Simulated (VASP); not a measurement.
# Hg (R-3m) in VASP: further runs, part 2 of 2

VASP 6.6.1.

## 3. Single point, PBE (Mg replaced by Hg, lengths x 0.962, strained)

Input file INCAR:

```
PREC = Accurate
ENCUT = 520
EDIFF = 1E-6
ISMEAR = 0
SIGMA = 0.1
LREAL = False
LASPH = True
NELM = 80
ALGO = Fast
ISIF = 2
LWAVE = False
LCHARG = True
GGA = PE
LELF = True
LVHAR = True
NBANDS = 25
```

Input file KPOINTS:

```
regular mesh
0
Gamma
  18 18 18
```

Input file POSCAR:

```
Hg
1.0
    1.5172995541      0.8760133060      7.3353815168
   -1.5172995541      0.8760133060      7.3353815168
    0.0000000000     -1.7520266120      7.3353815168
Hg
3
Direct
    0.0000000000      0.0000000000      0.0000000000
    0.2219355900      0.2219355900      0.2219355900
    0.7780644100      0.7780644100      0.7780644100
```

Potentials or basis: VASP PAW PBE potentials, release 64 (Hg).

Command:

```sh
> cat potpaw_PBE.64/Hg/POTCAR > POTCAR
> mpirun -np 1 vasp_std > vasp.out
```

OUTCAR:

```text
PREC = Accurate
   ENCUT = 520
   EDIFF = 1E-6
   ISMEAR = 0
   LREAL = False
   LASPH = True
   NELM = 80
   ISIF = 2
   GGA = PE

 ion  position               nearest neighbor table
   1  0.000  0.000  0.000-   3 3.01   2 3.01   3 3.01   3 3.01   2 3.01   2 3.01
   2  0.222  0.222  0.222-   3 3.00   3 3.00   3 3.00   1 3.01   1 3.01   1 3.01
   3  0.778  0.778  0.778-   2 3.00   2 3.00   2 3.00   1 3.01   1 3.01   1 3.01

  LATTYP: Found a trigonal (rhomboedric) cell.
 ALAT       =     7.5417119573
 COS(alpha) =     0.9190470325

  Lattice vectors:

 A1 = (   1.5172995541,   0.8760133060,   7.3353815168)
 A2 = (  -1.5172995541,   0.8760133060,   7.3353815168)
 A3 = (   0.0000000000,  -1.7520266120,   7.3353815168)

Analysis of symmetry for initial positions (statically):
=====================================================================
 Subroutine PRICEL returns:
 Original cell was already a primitive cell.

 Routine SETGRP: Setting up the symmetry group for a
 trigonal (rhombohedral) supercell.

 Subroutine GETGRP returns: Found 12 space group operations
 (whereof 12 operations were pure point group operations)
 out of a pool of 12 trial point group operations.

The static configuration has the point symmetry D_3d.

Analysis of symmetry for dynamics (positions and initial velocities):
=====================================================================
 Subroutine PRICEL returns:
 Original cell was already a primitive cell.

 Routine SETGRP: Setting up the symmetry group for a
 trigonal (rhombohedral) supercell.

 Subroutine GETGRP returns: Found 12 space group operations
 (whereof 12 operations were pure point group operations)
 out of a pool of 12 trial point group operations.

The dynamic configuration has the point symmetry D_3d.

 Subroutine INISYM returns: Found 12 space group operations
[... 114 lines left out ...]
   ISMEAR =     0;   SIGMA  =   0.10  broadening in eV -4-tet -1-fermi 0-gaus
   EFERMI_NEDOS =   21; number of points for ismear=-14 and -15
   IALGO  =     68    algorithm
   IMIX   =      4    mixing-type and parameters
     AMIX     =   0.40;   BMIX     =  1.00
     AMIX_MAG =   1.60;   BMIX_MAG =  1.00
  volume/ion in A,a.u.               =      19.50       131.59
  Fermi-wavevector in a.u.,A,eV,Ry     =   1.392484  2.631414 26.381870  1.939013
  Thomas-Fermi vector in A             =   2.516223
   LORBIT       =      0    0 simple, 1 ext, 2 COOP (PROOUT), +10 PAW based schemes
   GGA     = PE    functional components
   LHFCALC =     F    Hartree Fock is set to
   AEXX    =    0.0000 exact exchange contribution
   IVDW    =     0    specifies the selected vdW correction
   LEPSILON=     F    determine dielectric tensor
   LRPA    =     F    only Hartree local field effects (RPA)
 non-spin polarized calculation
 RMM-DIIS sequential band-by-band and
 Gauss-broadening in eV      SIGMA  =   0.10
  energy-cutoff  :      520.00
  volume of cell :       58.50
 maximum number of plane-waves:      1612
   NGX = 29   NGY = 29   NGZ = 29

 number of electron      36.0000002 magnetization

 Free energy of the ion-electron system (eV)
  ---------------------------------------------------
  ext. energy  EPLUGINS =         0.00000000
  ---------------------------------------------------
  free energy    TOTEN  =         0.59895073 eV

  energy without entropy =        0.60376299  energy(sigma->0) =        0.60135686

 E-fermi :   4.6608     XC(G=0): -11.9522

 val. band max:        4.6595882849   @ k =  -0.4444   0.3333   0.1111
 cond. band min:       4.6620029154   @ k =   0.4444   0.3333   0.3333
 fundamental gap:      0.0024146305
 Fermi energy:         4.6607757043

 k-point     1 :       0.0000    0.0000    0.0000
  band No.  band energies     occupation
      1      -6.3162      2.00000
      2      -4.7051      2.00000
      3      -4.6758      2.00000
      4      -3.3027      2.00000
      5      -3.3027      2.00000
      6      -3.2415      2.00000
[... 661 lines left out ...]
     24      15.1402      0.00000
     25      15.4612      0.00000

 [... further k-points ...]

------------------------ aborting loop because EDIFF is reached ----------------------------------------

  FORCE on cell =-STRESS in cart. coord.  units (eV):
  Direction    XX          YY          ZZ          XY          YZ          ZX
  --------------------------------------------------------------------------------------
  -------------------------------------------------------------------------------------
  Total        7.6115205      7.6115205      7.8500864      0.0000000      0.0000000     -0.0000000
  in kB      208.4615757    208.4615757    214.9953323      0.0000000      0.0000000     -0.0000000
  external PRESSURE =     210.6394946 kB  Pullay stress =       0.0000000 kB

 VOLUME and BASIS-vectors are now :
 -----------------------------------------------------------------------------
  energy-cutoff  :      520.00
  volume of cell :       58.50
      direct lattice vectors                 reciprocal lattice vectors
     1.517299554  0.876013306  7.335381517     0.329532819  0.190255862  0.045441854
    -1.517299554  0.876013306  7.335381517    -0.329532819  0.190255862  0.045441854
     0.000000000 -1.752026612  7.335381517     0.000000000 -0.380511724  0.045441854

 POSITION                                       TOTAL-FORCE (eV/Angst)
 -----------------------------------------------------------------------------------
      0.00000      0.00000      0.00000         0.000000      0.000000      0.000000
      0.00000      0.00000      4.88395         0.000000      0.000000      0.032978
      0.00000      0.00000     17.12220         0.000000     -0.000000     -0.032978
 -----------------------------------------------------------------------------------
    total drift:                                0.000000     -0.000000      0.000000

  FREE ENERGIE OF THE ION-ELECTRON SYSTEM (eV)
  ---------------------------------------------------
  free  energy   TOTEN  =         0.5989507293 eV

  energy  without entropy=        0.6037629860  energy(sigma->0) =        0.60135686
```

OSZICAR:

```text
N       E                     dE             d eps       ncg     rms          rms(c)
DAV:   1     0.312330967789E+03    0.31233E+03   -0.19173E+04 29144   0.146E+03
DAV:   2     0.805888237705E+01   -0.30427E+03   -0.29070E+03 29321   0.388E+02
DAV:   3     0.466155130843E+00   -0.75927E+01   -0.75474E+01 34413   0.690E+01
DAV:   4     0.447634514161E+00   -0.18521E-01   -0.18482E-01 31955   0.293E+00
DAV:   5     0.447611592238E+00   -0.22922E-04   -0.22921E-04 33857   0.108E-01    0.121E+01
RMM:   6     0.580770341028E+00    0.13316E+00   -0.26399E-01 29358   0.411E+00    0.819E+00
RMM:   7     0.593605002075E+00    0.12835E-01   -0.11466E-01 30063   0.235E+00    0.807E-01
RMM:   8     0.599018342690E+00    0.54133E-02   -0.25557E-02 30287   0.154E+00    0.178E-01
RMM:   9     0.598983823638E+00   -0.34519E-04   -0.14250E-04 31849   0.107E-01    0.533E-02
RMM:  10     0.598950940339E+00   -0.32883E-04   -0.31319E-05 32202   0.593E-02    0.432E-03
RMM:  11     0.598950729343E+00   -0.21100E-06   -0.23910E-06 21762   0.130E-02
   1 F= 0.59895073E+00 E0= 0.60135686E+00  d E =-.481226E-02
```

stdout:

```text
POSCAR found type information on POSCAR Hg
 POSCAR found :  1 types and       3 ions
 scaLAPACK will be used
 LDA part: xc-table for (Slater+PW92), standard interpolation
 POSCAR, INCAR and KPOINTS ok, starting setup
 FFT: planning ... GRIDC
 FFT: planning ... GRID_SOFT
 FFT: planning ... GRID
 WAVECAR not read
 entering main loop
```

Wall time 50 min (1 thread of Intel Xeon Platinum 8488C (Sapphire Rapids), shared host); peak memory 0.92 GiB.

What came out:

* Free energy: 0.5990 eV
* Pressure: 21.1 GPa
* Largest force: 0.033 eV/Å
* Band gap on the k mesh: zero (bands 18 and 19 overlap by 1.64 eV)

Forces in eV/Å, atoms in the order of the input:
```
Hg   0.000  0.000  0.000
Hg   0.000  0.000  0.033
Hg   0.000  0.000 -0.033
```

Caveat: the cell differs from its parent crystal (Mg replaced by Hg, lengths x 0.962, strained); the cell stands under pressure; spin-orbit coupling is left out, which moves the levels of the heavy elements.
